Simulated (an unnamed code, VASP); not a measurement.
Zn in VASP and in the unnamed code

File INCAR:

```
SYSTEM = Zn
PREC = Accurate
ENCUT = 520
EDIFF = 1E-7
ISMEAR = -1
SIGMA = 0.1
LREAL = .False.
LASPH = .True.
NELM = 100
ALGO = Normal
ISIF = 2
LWAVE = .False.
LCHARG = .False.
NBANDS = 12
```

The input KPOINTS:

```
Automatic mesh
0
Gamma
  14 14 14
  0 0 0
```

POSCAR

```
Zn
1.0
    2.4534440336      0.0000000000      0.0000000000
    0.0000000000      2.4534440336      0.0000000000
    0.0000000000      0.0000000000      2.4534440336
Zn
1
Direct
    0.0000000000      0.0000000000      0.0000000000
```

Input for the unnamed code:

```yaml
crystal:
  lattice:
    - [2.4534440336, 0.0, 0.0]
    - [0.0, 2.4534440336, 0.0]
    - [0.0, 0.0, 2.4534440336]
  atoms:
    - { symbol: Zn, position: [0.0, 0.0, 0.0] }
hamiltonian:
  xc: lda
  pseudopotentials:
    kind: paw
    paw:
      Zn: "pseudopotentials/Zn.paw"
basis:
  ecutwfc: 420
  fft_grid_basis: typed
kpoints:
  mp_grid: { grid: [14, 14, 14], shift: [0, 0, 0] }
magnetization:
  spin_polarized: false
scf:
  occupations: { method: fermi_dirac, width: 0.1 }
  lower_state_search: "off"
output:
  stress: true
```

Alike in both runs: task single point; functional LDA; k mesh 14 × 14 × 14; occupations fermi-dirac, width 0.1 eV; no spin polarisation.

|  | VASP | unnamed code |
| --- | --- | --- |
| version | VASP 6.6.1 | unnamed code |
| potentials or method | VASP PAW LDA potentials, release 64 (Zn), cutoff 520 eV | plane waves (420 eV) with PAW, scalar-relativistic |
| valence electrons in the cell | 12 | 12 |

|  | VASP | unnamed code | unnamed code less VASP |
| --- | --- | --- | --- |
| pressure (GPa) | 8.1 | 7.5 | -0.63 |

LDA's correlation is that of Perdew and Zunger in VASP and of Perdew and Wang (1992) in the unnamed code.

Time and hardware:

- unnamed code: 0.78 s of wall time on 2 threads of an Intel Xeon Platinum 8375C (Ice Lake).

Each time is that of a single run on a shared host, so it is rough. A run may also have computed things that aren't shown. The unnamed code was a development build.
